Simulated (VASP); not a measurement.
Here is a VASP 6.6.1 calculation.

Contents of INCAR:

```
  PREC = Accurate
  ENCUT = 750
  EDIFF = 1E-6
  ISMEAR = 0
  SIGMA = 0.02
  LREAL = False
  LASPH = True
  NELM = 120
  ALGO = Normal
  ISIF = 2
  LWAVE = False
  LCHARG = False
  GGA = PS
  NBANDS = 43
  GGA_COMPAT = False
```

Contents of KPOINTS:

```
regular mesh
0
Gamma
  6 6 6
```

File POSCAR:

```
LiTaO3
1.0
    2.5698456638      1.4837010858      4.5904162827
   -2.5698456638      1.4837010858      4.5904162827
    0.0000000000     -2.9674021716      4.5904162827
Li Ta O
2 2 6
Direct
    0.7121668281      0.7121668281      0.7121668281
    0.2121668281      0.2121668281      0.2121668281
   -0.0046900672     -0.0046900672     -0.0046900672
    0.4953099328      0.4953099328      0.4953099328
    0.6299659953      0.8774197040      0.2695375398
    0.8774197040      0.2695375398      0.6299659953
    0.2695375398      0.6299659953      0.8774197040
    0.1299659953      0.7695375398      0.3774197040
    0.3774197040      0.1299659953      0.7695375398
    0.7695375398      0.3774197040      0.1299659953
```

Potentials or basis: VASP PAW PBE potentials, release 64 (Li_sv, Ta_pv, O).

Launch:

```console
$ cat potpaw_PBE.64/Li_sv/POTCAR potpaw_PBE.64/Ta_pv/POTCAR potpaw_PBE.64/O/POTCAR > POTCAR
$ mpirun -np 1 vasp_std > vasp.out
```

Question: What does it give for the pressure?

Answer: 0.7 GPa.

Question: What does it give for the band gap on the k mesh?

Answer: 3.76 eV (least direct gap 3.78 eV).

Question: Predict the largest force.

Answer: 0.101 eV/Å.

Forces in eV/Å, atoms in the order of the input:
```
Li   0.000  0.000  0.000
Li   0.000  0.000  0.000
Ta   0.000  0.000  0.101
Ta   0.000  0.000  0.101
O   -0.043 -0.054 -0.034
O   -0.026  0.064 -0.034
O    0.068 -0.010 -0.034
O   -0.068 -0.010 -0.034
O    0.043 -0.054 -0.034
O    0.026  0.064 -0.034
```

Caveat: the PAW data sets were made with another functional, which shifts forces and pressure a little; spin-orbit coupling is left out, which moves the levels of the heavy elements. A k mesh can miss the band edges.

The PBEsol single point behind this (10 atoms in its input) took 6.4 min of wall time on one MPI rank of virtual AMD Turin. The host was shared, so the time is rough.
